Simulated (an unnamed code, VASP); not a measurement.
## NiMoIrPdW: VASP beside the unnamed code

```
Ni Mo Pd Ir W
1.0
     2.77046    0.00000    0.00000
    -1.38523    2.39928    0.00000
     0.00000    0.00000   21.88122
Ni Mo Pd Ir W
2 2 2 2 2
Direct
  0.33333 0.66667 0.04433
  0.66667 0.33333 0.95562
  0.66667 0.33333 0.34270
  0.66667 0.33333 0.76320
  0.33333 0.66667 0.44768
  0.33333 0.66667 0.65723
  0.33333 0.66667 0.23988
  0.33333 0.66667 0.86050
  0.66667 0.33333 0.13646
  0.66667 0.33333 0.55240
```

Alike in both runs: functional BLYP; k mesh 8 × 8 × 2; occupations fermi-dirac, width 0.05 eV; collinear spin.

```csv
,VASP,unnamed code
version,VASP 6.6.1,unnamed code
potentials or method,"VASP PAW PBE potentials, release 64 (Ni, Mo_sv, Pd, Ir, W_sv), cutoff 520 eV","all-electron LAPW, scalar-relativistic"
task,single point,band structure
```

```tsv
	VASP	unnamed code	unnamed code less VASP
gap on the k mesh at the Fermi level (eV)	none	none	-
pressure (GPa)	12.7	11.3	-1.32
rms of the force components (eV/Å)	0.098	0.078	-0.0201
net moment per atom (μB)	0.00	0.00	0.000
```

VASP's potentials were made for PBE, not for BLYP. Atom by atom the forces differ by 0.023 eV/Å (rms over components). A gap of «none» marks a metal or a gap that the smearing closes. The unnamed code ran all-electron here, and VASP with PAW potentials.

Spin-orbit coupling is off throughout. Noted on the unnamed code's run: the k mesh is thin for a metal, which can move the energy by tens of meV per atom.

How long it took:

- unnamed code: 6.0 min of wall time on 8 threads of an Intel Xeon Platinum 8375C (Ice Lake), started by `dft run input.yaml --threads 8 --pin off --max-ram 24576MiB --backend cpu --events-out ev --progress --plain --runs-dir out`.

Each run was timed once on a shared host, so it is rough. A run may also have computed things that aren't shown. The unnamed code was a development build. These times show the scale of the cost.
